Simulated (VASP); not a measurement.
Write the native input for VASP 6.6.1 that does the following.

```
Task                   : single point
Functional             : LDA
Potentials or basis    : VASP PAW LDA potentials, release 64 (Ti_sv, B)
Cutoff                 : 520 eV
k mesh                 : 20 × 20 × 20
Occupations            : gaussian, width 0.15 eV
Spin                   : no spin polarisation
Dipole correction      : no
Further INCAR settings : ALGO = Normal; EDIFF = 1e-06; NBANDS = 14
```

The structure of TiB lies in POSCAR:

```
TiB
1.0
    0.0000000000      2.1010000000      2.1325150000
    2.1010000000      0.0000000000      2.1325150000
    2.1010000000      2.1010000000      0.0000000000
Ti B
1 1
Direct
    0.7500000000      0.7500000000      0.7500000000
    0.0000000000      0.0000000000      0.0000000000
```

This cell differs from its parent crystal: strain +0.0150 x Voigt [0, 0, 1, 0, 0, 0].

The input as run:

INCAR

```
SYSTEM = TiB
PREC = Accurate ; ENCUT = 520
EDIFF = 1E-6 ; ISMEAR = 0
SIGMA = 0.15 ; LREAL = .False.
LASPH = .True. ; NELM = 80
ALGO = Normal ; ISIF = 2
LWAVE = .False. ; LCHARG = .True.
LELF = .True. ; LVHAR = .True.
NBANDS = 14
```

KPOINTS

```
regular mesh
0
Gamma
  20 20 20
  0 0 0
```

Potentials or basis: VASP PAW LDA potentials, release 64 (Ti_sv, B).

Run with:

```console
$ cat potpaw_LDA.64/Ti_sv/POTCAR potpaw_LDA.64/B/POTCAR > POTCAR
$ mpirun -np 1 vasp_std > vasp.out
```

It gave:

* Pressure: 99.5 GPa
* Band gap on the k mesh: zero (an odd number of electrons rules out a gap without spin polarisation)

Caveat: the cell differs from its parent crystal (strain +0.0150 x Voigt [0, 0, 1, 0, 0, 0]); the cell stands under pressure; an odd number of electrons without spin polarisation forces a metal; a magnetic or distorted state may lie lower.

It took 54 s on 1 thread of Intel(R) Xeon(R) 6975P-C (Granite Rapids) (shared host), peak memory 0.28 GiB.
